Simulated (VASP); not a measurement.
Set up this calculation in VASP 6.6.1, as the native input.

```yaml
Task: single point
Functional: PBE
Potentials_or_basis: VASP PAW PBE potentials, release 64 (Pt, S)
Cutoff: 500 eV
k_mesh: 12 × 12 × 12
Occupations: gaussian, width 0.1 eV
Spin: no spin polarisation
Dipole_correction: no
Further_INCAR_settings: ALGO = Normal; EDIFF = 1e-06; NBANDS = 22
```

The structure of PtS3 lies in POSCAR:

```
PtS3
1.0
    0.0000000000      3.1359672916      3.1359672916
    3.1359672916      0.0000000000      3.1359672916
    3.1359672916      3.1359672916      0.0000000000
Pt S
1 3
Direct
    0.0000000000      0.0000000000      0.0000000000
    0.5000000000      0.5000000000      0.5000000000
    0.2500000000      0.2500000000      0.2500000000
    0.7500000000      0.7500000000      0.7500000000
```

One way to write it, as run:

INCAR

```
SYSTEM = PtS3
PREC = Accurate
ENCUT = 500
EDIFF = 1E-6
ISMEAR = 0
SIGMA = 0.1
LREAL = .FALSE.
LASPH = .TRUE.
NELM = 120
ALGO = Normal
ISIF = 2
LWAVE = .FALSE.
LCHARG = .TRUE.
GGA = PE
LELF = .TRUE.
LVHAR = .TRUE.
NBANDS = 22
GGA_COMPAT = .FALSE.
```

KPOINTS

```
regular mesh
0
G
  12 12 12
  0 0 0
```

Potentials or basis: VASP PAW PBE potentials, release 64 (Pt, S).

The run is started by

```bash
$ cat potpaw_PBE.64/Pt/POTCAR potpaw_PBE.64/S/POTCAR > POTCAR
$ mpirun -np 1 vasp_std > vasp.out
```

It gave:

| Quantity | Value |
| --- | --- |
| Pressure | -0.2 GPa |
| Band gap on the k mesh | zero (bands 14 and 15 overlap by 0.63 eV) |

Caveat: spin-orbit coupling is left out, which moves the levels of the heavy elements.

Wall time 72 s on 1 thread of Intel Xeon 8481C, on a shared host, peak memory 0.23 GiB.
